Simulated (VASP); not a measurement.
# CaIn15P16 (a cell with a defect) in VASP: further runs

Aim: see how the results for CaIn15P16 (a cell with a defect) move with the level of theory and the settings. Levels: PBE, r2SCAN. Tasks: single point.

Everything below comes from runs of VASP 6.6.1. Logs are shortened: lines on timing, memory, paths and dates and some standing lists are left out, and cuts for length are marked.

### 1 The cell of the first run

The cell holds a defect, 32 atoms: a = 10.233 Å, b = 10.233 Å, c = 10.233 Å, α = 109.47°, β = 109.47°, γ = 109.47°.

### 2 Single point, PBE

Contents of INCAR:

```
ALGO = Normal ; EDIFF = 1E-6
ENCUT = 400 ; GGA = PE
GGA_COMPAT = False ; ISIF = 2
ISMEAR = -1 ; LASPH = True
LCHARG = True ; LELF = True
LREAL = Auto ; LVHAR = True
LWAVE = False ; NBANDS = 164
NELECT = 284.0 ; NELM = 120
PREC = Accurate ; SIGMA = 0.01
```

Contents of KPOINTS:

```
Automatic mesh
0
Gamma
  1 1 1
  0.25 0.25 0.25
```

Contents of POSCAR:

```
CaIn15P16
1.0
   -5.9082634705      5.9082634705     -5.9082634705
    5.9082634705      5.9082634705      5.9082634705
    5.9082634705     -5.9082634705     -5.9082634705
In Ca P
15 1 16
Direct
    0.0060874443      0.0058076007     -0.0024185976
    0.0025034571      0.2570567152      0.7576473424
    0.0008194015      0.5135943798      0.4994262029
   -0.0008335538      0.7439428841      0.2412176633
    0.2573518294      0.0021866454      0.7577849678
    0.2539945189      0.4957341571      0.2480007460
    0.2482245909      0.7477599450     -0.0004770785
    0.5139312454      0.0005764571      0.4994398900
    0.4959772681      0.2535405573      0.2479131880
    0.5084000534      0.5081230806      0.0018602344
    0.5054699484      0.7474330680      0.7510422433
    0.7443875488     -0.0010469494      0.2413514567
    0.7480824468      0.2477781943     -0.0006000722
    0.7477245723      0.5051118485      0.7510800018
    0.7561328708      0.7557207180      0.4996810912
    0.2162197777      0.2156761765      0.5000158436
    0.0050004533      0.0046745458      0.7470136402
   -0.0363960463      0.2580448161      0.4995152918
    0.0013753828      0.4954315025      0.2458017641
    0.0003029707      0.7526602585     -0.0039006663
    0.2582838096     -0.0370664977      0.4995159274
    0.2472892063      0.2469532032      0.2523508462
    0.2564072264      0.5031757100      0.0029036002
    0.2549940207      0.7490369912      0.7531086463
    0.4958191710      0.0010092004      0.2458135392
    0.5035917523      0.2561135975      0.0029118239
    0.4949737650      0.4946570276      0.7471717799
    0.5034937267      0.7449481456      0.4994611426
    0.7529771187     -0.0000883824     -0.0038728867
    0.7494253730      0.2546306475      0.7531075915
    0.7451504717      0.5030256129      0.4994379487
    0.7577764840      0.7574255589      0.2523619957
```

Potentials or basis: VASP PAW PBE potentials, release 64 (In_d, Ca_sv, P).

Launch:

```console
cat potpaw_PBE.64/In_d/POTCAR potpaw_PBE.64/Ca_sv/POTCAR potpaw_PBE.64/P/POTCAR > POTCAR
mpirun -np 1 vasp_std > vasp.out
```

OUTCAR:

```text
EDIFF = 1E-6
   ENCUT = 400
   GGA = PE
   ISIF = 2
   ISMEAR = -1
   LASPH = True
   LREAL = Auto
   NELECT = 284.0
   NELM = 120
   PREC = Accurate

 ion  position               nearest neighbor table
   1  0.006  0.006  0.998-  22 2.52  17 2.56  29 2.57  20 2.57
   2  0.003  0.257  0.758-  18 2.54  23 2.54  17 2.56  30 2.57
   3  0.001  0.514  0.499-  18 2.51  19 2.54  24 2.54  31 2.58
   4  0.999  0.744  0.241-  21 2.54  20 2.54  32 2.56  19 2.57
   5  0.257  0.002  0.758-  21 2.54  26 2.54  17 2.56  24 2.57
   6  0.254  0.496  0.248-  22 2.54  23 2.54  28 2.56  19 2.58
[... 24 lines left out ...]
  31  0.745  0.503  0.499-  15 2.55   9 2.56  14 2.56   3 2.58
  32  0.758  0.757  0.252-  15 2.54  10 2.56   4 2.56  12 2.56

  LATTYP: Found a body centered cubic cell.
 ALAT       =    11.8165269410

  Lattice vectors:

 A1 = (  -5.9082634705,   5.9082634705,  -5.9082634705)
 A2 = (   5.9082634705,   5.9082634705,   5.9082634705)
 A3 = (   5.9082634705,  -5.9082634705,  -5.9082634705)

Analysis of symmetry for initial positions (statically):
=====================================================================
 Subroutine PRICEL returns:
 Original cell was already a primitive cell.

 Routine SETGRP: Setting up the symmetry group for a
 body centered cubic supercell.

 Subroutine GETGRP returns: Found  1 space group operations
 (whereof  1 operations were pure point group operations)
 out of a pool of 48 trial point group operations.

The static configuration has the point symmetry C_1 .

Analysis of symmetry for dynamics (positions and initial velocities):
=====================================================================
 Subroutine PRICEL returns:
 Original cell was already a primitive cell.

 Routine SETGRP: Setting up the symmetry group for a
 body centered cubic supercell.

 Subroutine GETGRP returns: Found  1 space group operations
 (whereof  1 operations were pure point group operations)
 out of a pool of 48 trial point group operations.

The dynamic configuration has the point symmetry C_1 .

 Subroutine INISYM returns: Found  1 space group operations
 (whereof  1 operations are pure point group operations),
 and found     1 'primitive' translations

----------------------------------------------------------------------------------------

                                     Primitive cell

  volume of cell :     824.9727

  direct lattice vectors                    reciprocal lattice vectors
    -5.908263470  5.908263470 -5.908263470     0.000000000  0.084627235 -0.084627235
     5.908263470  5.908263470  5.908263470     0.084627235  0.084627235  0.000000000
     5.908263470 -5.908263470 -5.908263470     0.084627235  0.000000000 -0.084627235

  length of vectors
    10.233412515 10.233412515 10.233412515     0.119680983  0.119680983  0.119680983

  position of ions in fractional coordinates (direct lattice)
     0.006087444  0.005807601  0.997581402
     0.002503457  0.257056715  0.757647342
     0.000819402  0.513594380  0.499426203
     0.999166446  0.743942884  0.241217663
     0.257351829  0.002186645  0.757784968
     0.253994519  0.495734157  0.248000746
[... 24 lines left out ...]
     0.745150472  0.503025613  0.499437949
     0.757776484  0.757425559  0.252361996

  ion indices of the primitive-cell ions
   primitive index   ion index
                 1           1
                 2           2
                 3           3
                 4           4
                 5           5
                 6           6
[... 24 lines left out ...]
                31          31
                32          32

----------------------------------------------------------------------------------------

 KPOINTS: Automatic mesh

Automatic generation of k-mesh.
 Grid dimensions read from file:
 generate k-points for:    1    1    1

 Generating k-lattice:

  Cartesian coordinates                     Fractional coordinates (reciprocal lattice)
     0.000000000  0.084627235 -0.084627235     1.000000000  0.000000000  0.000000000
     0.084627235  0.084627235  0.000000000     0.000000000  1.000000000  0.000000000
     0.084627235  0.000000000 -0.084627235     0.000000000  0.000000000  1.000000000

  Length of vectors
     0.119680983  0.119680983  0.119680983

  Shift w.r.t. Gamma in fractional coordinates (k-lattice)
     0.250000000  0.250000000  0.250000000

 Subroutine IBZKPT returns following result:
 ===========================================

 Found      1 irreducible k-points:

 Following reciprocal coordinates:
            Coordinates               Weight
  0.250000  0.250000  0.250000      2.000000
   k-points           NKPTS =      1   k-points in BZ     NKDIM =      1   number of bands    NBANDS=    164
   number of dos      NEDOS =    301   number of ions     NIONS =     32
   total plane-waves  NPLWV = 343000
   dimension x,y,z NGX =    70 NGY =   70 NGZ =   70
   dimension x,y,z NGXF=   140 NGYF=  140 NGZF=  140
   ions per type =              15   1  16
   NGX,Y,Z   is equivalent  to a cutoff of  11.37, 11.37, 11.37 a.u.
   NGXF,Y,Z  is equivalent  to a cutoff of  22.74, 22.74, 22.74 a.u.
 SYSTEM =  unknown system
   PREC   = accura    normal or accurate (medium, high low for compatibility)
   ISTART =      0    job   : 0-new  1-cont  2-samecut
   ICHARG =      2    charge: 1-file 2-atom 10-const
   ISPIN  =      1    spin polarized calculation?
   LNONCOLLINEAR =      F non collinear calculations
   LSORBIT =      F    spin-orbit coupling
   LASPH  =      T    aspherical Exc in radial PAW
   ENCUT  =  400.0 eV  29.40 Ry    5.42 a.u.  16.69 16.69 16.69*2*pi/ulx,y,z
   NELM   =    120;   NELMIN=  2; NELMDL= -5     # of ELM steps
   EDIFF  = 0.1E-05   stopping-criterion for ELM
   LREAL  =      T    real-space projection
   EDIFFG = 0.1E-04   stopping-criterion for IOM
   NSW    =      0    number of steps for IOM
   IBRION =     -1    ionic relax: 0-MD 1-quasi-New 2-CG
   NFREE  =      0    steps in history (QN), initial steepest desc. (CG)
   ISIF   =      2    stress and relaxation
   ISYM   =      2    0-nonsym 1-usesym 2-fastsym
   POTIM  = 0.5000    time-step for ionic-motion
   TEBEG  =    0.0;   TEEND  =   0.0 temperature during run
   PSTRESS=    0.0 pullay stress
   NELECT =     284.0000    total number of electrons
   NUPDOWN=      -1.0000    fix difference up-down
   EMIN   =  10.00;   EMAX   =-10.00  energy-range for DOS
   EFERMI =   0.00;   METHOD = LEGACY
   ISMEAR =    -1;   SIGMA  =   0.01  broadening in eV -4-tet -1-fermi 0-gaus
   EFERMI_NEDOS =   21; number of points for ismear=-14 and -15
   IALGO  =     38    algorithm
   IMIX   =      4    mixing-type and parameters
     AMIX     =   0.40;   BMIX     =  1.00
     AMIX_MAG =   1.60;   BMIX_MAG =  1.00
  volume/ion in A,a.u.               =      25.78       173.97
  Fermi-wavevector in a.u.,A,eV,Ry     =   1.147364  2.168203 17.911300  1.316443
  Thomas-Fermi vector in A             =   2.284044
   LORBIT       =      0    0 simple, 1 ext, 2 COOP (PROOUT), +10 PAW based schemes
   GGA     = PE    functional components
   LHFCALC =     F    Hartree Fock is set to
   AEXX    =    0.0000 exact exchange contribution
   IVDW    =     0    specifies the selected vdW correction
   LEPSILON=     F    determine dielectric tensor
   LRPA    =     F    only Hartree local field effects (RPA)
 non-spin polarized calculation
  energy-cutoff  :      400.00
  volume of cell :      824.97
 maximum number of plane-waves:     14996
 NGX is ok and might be reduce to    70
   NGX = 33   NGY = 33   NGZ = 33

 number of electron     284.0000026 magnetization

 Free energy of the ion-electron system (eV)
  ---------------------------------------------------
  ext. energy  EPLUGINS =         0.00000000
  ---------------------------------------------------
  free energy    TOTEN  =      -136.69264952 eV

  energy without entropy =     -136.68812621  energy(sigma->0) =     -136.69038787

 E-fermi :   4.4485     XC(G=0):  -9.1107

 val. band max:        4.4103257483   @ k =   0.2500   0.2500   0.2500
 cond. band min:       4.4858696551   @ k =   0.2500   0.2500   0.2500
 fundamental gap:      0.0755439068
 Fermi energy:         4.4484590119

 k-point     1 :       0.2500    0.2500    0.2500
  band No.  band energies     occupation
      1     -35.4287      2.00000
      2     -16.5007      2.00000
      3     -16.5004      2.00000
      4     -16.4832      2.00000
      5      -9.5220      2.00000
      6      -9.5161      2.00000
[... 146 lines left out ...]
    153       7.3320      0.00000
    154       7.3628      0.00000
 [bands above 154 left out]

------------------------ aborting loop because EDIFF is reached ----------------------------------------

  FORCE on cell =-STRESS in cart. coord.  units (eV):
  Direction    XX          YY          ZZ          XY          YZ          ZX
  --------------------------------------------------------------------------------------
  -------------------------------------------------------------------------------------
  Total        3.2827551      3.3164703      3.2807539      0.0125447     -0.0342081     -1.7484086
  in kB        6.3754306      6.4409088      6.3715440      0.0243630     -0.0664355     -3.3955799
  external PRESSURE =       6.3959611 kB  Pullay stress =       0.0000000 kB

 VOLUME and BASIS-vectors are now :
 -----------------------------------------------------------------------------
  energy-cutoff  :      400.00
  volume of cell :      824.97
      direct lattice vectors                 reciprocal lattice vectors
    -5.908263470  5.908263470 -5.908263470     0.000000000  0.084627235 -0.084627235
     5.908263470  5.908263470  5.908263470     0.084627235  0.084627235  0.000000000
     5.908263470 -5.908263470 -5.908263470     0.084627235  0.000000000 -0.084627235

 POSITION                                       TOTAL-FORCE (eV/Angst)
 -----------------------------------------------------------------------------------
      5.89232     -5.82369     -5.89563        -0.007565      0.011943      0.004344
      5.98035     -2.94283     -2.97241         0.002653      0.001283     -0.003104
      5.98035      0.08855      0.07887         0.005782      0.000949      0.006725
     -0.08275      8.87357     -2.93311        -0.003908      0.002260      0.000894
      2.96961     -2.94377     -5.98478        -0.000763      0.003483     -0.005441
      2.89352      2.96434     -0.03699        -0.000774      0.007056      0.004021
[... 24 lines left out ...]
      1.52027      4.42374     -4.38135         0.002745      0.002858     -0.002025
      1.48895      7.46119     -1.49309         0.004141     -0.000111     -0.001241
 -----------------------------------------------------------------------------------
    total drift:                               -0.002269      0.005607      0.001122

  FREE ENERGIE OF THE ION-ELECTRON SYSTEM (eV)
  ---------------------------------------------------
  free  energy   TOTEN  =      -136.6926495240 eV

  energy  without entropy=     -136.6881262123  energy(sigma->0) =     -136.69038787
```

Wall time 4.7 min (1 thread of Intel Xeon 8259CL, shared host); peak memory 0.71 GiB.

What came out:

* Free energy: -136.6926 eV
* Largest force: 0.015 eV/Å

Forces on the atoms (eV/Å):
```
In  -0.008  0.012  0.004
In   0.003  0.001 -0.003
In   0.006  0.001  0.007
In  -0.004  0.002  0.001
In  -0.001  0.003 -0.005
In  -0.001  0.007  0.004
In  -0.001 -0.007  0.002
In  -0.008 -0.001 -0.007
In  -0.005  0.010  0.001
In  -0.002  0.008 -0.003
In  -0.002  0.009 -0.002
In  -0.002  0.001  0.001
In   0.004 -0.006 -0.003
In   0.002  0.011  0.000
In  -0.001  0.001  0.002
Ca   0.000 -0.010  0.004
P    0.001 -0.001  0.002
P    0.005 -0.007  0.005
P    0.000 -0.004 -0.001
P   -0.002 -0.005 -0.004
P   -0.005 -0.006 -0.007
P   -0.001  0.002  0.001
P    0.005 -0.004  0.005
P    0.002 -0.004  0.002
P    0.003 -0.002  0.001
P   -0.004 -0.005 -0.004
P    0.002  0.000 -0.002
P    0.001 -0.001 -0.004
P    0.006 -0.005  0.003
P    0.000 -0.002  0.002
P    0.003  0.003 -0.002
P    0.004  0.000 -0.001
```

Caveat: the k points lie up to 0.75 Å⁻¹ apart; the cell carries a net charge on a neutralising background, which shifts energy and pressure; the cell is charged against a uniform background, so pressure and absolute levels hang on convention; spin-orbit coupling is left out, which moves the levels of the heavy elements.

### 3 Single point, r2SCAN

POSCAR is that of step 2.

Contents of INCAR.step1:

```
ALGO = Normal ; EDIFF = 1E-5
ENCUT = 440 ; GGA = PE
GGA_COMPAT = F ; ISMEAR = -1
LASPH = T ; LCHARG = F
LREAL = Auto ; LWAVE = T
NBANDS = 164 ; NELECT = 284.0
NELM = 120 ; PREC = Accurate
SIGMA = 0.01
```

Contents of INCAR.step2:

```
ALGO = Normal ; EDIFF = 1E-6
ENCUT = 440 ; GGA_COMPAT = F
ISIF = 2 ; ISMEAR = -1
ISTART = 1 ; LASPH = T
LCHARG = T ; LELF = T
LMIXTAU = T ; LREAL = Auto
LVHAR = T ; LWAVE = F
METAGGA = R2SCAN ; NBANDS = 164
NELECT = 284.0 ; NELM = 120
PREC = Accurate ; SIGMA = 0.01
```

KPOINTS is that of step 2.

Potentials or basis: VASP PAW PBE potentials, release 64 (In_d, Ca_sv, P).

Launch:

```console
cat potpaw_PBE.64/In_d/POTCAR potpaw_PBE.64/Ca_sv/POTCAR potpaw_PBE.64/P/POTCAR > POTCAR
cp INCAR.step1 INCAR
mpirun -np 1 vasp_std > vasp.out
cp INCAR.step2 INCAR
mpirun -np 1 vasp_std > vasp.out
```

Run time: 14 min. Hardware: 1 thread of Intel Xeon 8259CL, shared host; peak memory 0.84 GiB.

The run converged. Its results:

```yaml
Free_energy: -503.9616 eV
Largest_force: 0.156 eV/Å
```

Forces in eV/Å, atoms in the order of the input:
```
In   0.008  0.015 -0.012
In   0.015 -0.003  0.001
In  -0.004 -0.005 -0.001
In  -0.019 -0.002 -0.002
In  -0.004  0.000 -0.017
In  -0.016 -0.002  0.001
In   0.000 -0.004  0.002
In  -0.001 -0.007  0.002
In  -0.001  0.000  0.017
In  -0.017  0.012  0.013
In  -0.005  0.001 -0.018
In  -0.001 -0.003  0.016
In   0.004 -0.003 -0.004
In   0.018  0.002  0.003
In  -0.002  0.003  0.003
Ca   0.001  0.019  0.004
P    0.000 -0.011  0.003
P    0.058 -0.040  0.058
P    0.016 -0.013  0.005
P   -0.004 -0.016 -0.012
P   -0.060 -0.039 -0.062
P   -0.090  0.091  0.090
P    0.008 -0.015  0.014
P    0.010 -0.013  0.017
P   -0.004 -0.011 -0.016
P   -0.011 -0.016 -0.006
P    0.091  0.089 -0.091
P   -0.002  0.000 -0.007
P    0.014 -0.015  0.007
P   -0.016 -0.011 -0.006
P    0.007  0.005  0.001
P    0.004 -0.009 -0.001
```

Levels at points of the mesh, in eV from the Fermi level:
| k point | band 140 | band 141 | band 142 | band 143 | band 144 | band 145 |
| --- | --- | --- | --- | --- | --- | --- |
| (0.25, 0.25, 0.25) | -0.14 | -0.07 | -0.04 | 0.04 | 2.48 | 2.50 |

Caveat: the k points lie up to 0.75 Å⁻¹ apart; the cell carries a net charge on a neutralising background, which shifts energy and pressure; the cell is charged against a uniform background, so pressure and absolute levels hang on convention; the PAW data sets were made with another functional, which shifts forces and pressure a little; spin-orbit coupling is left out, which moves the levels of the heavy elements.
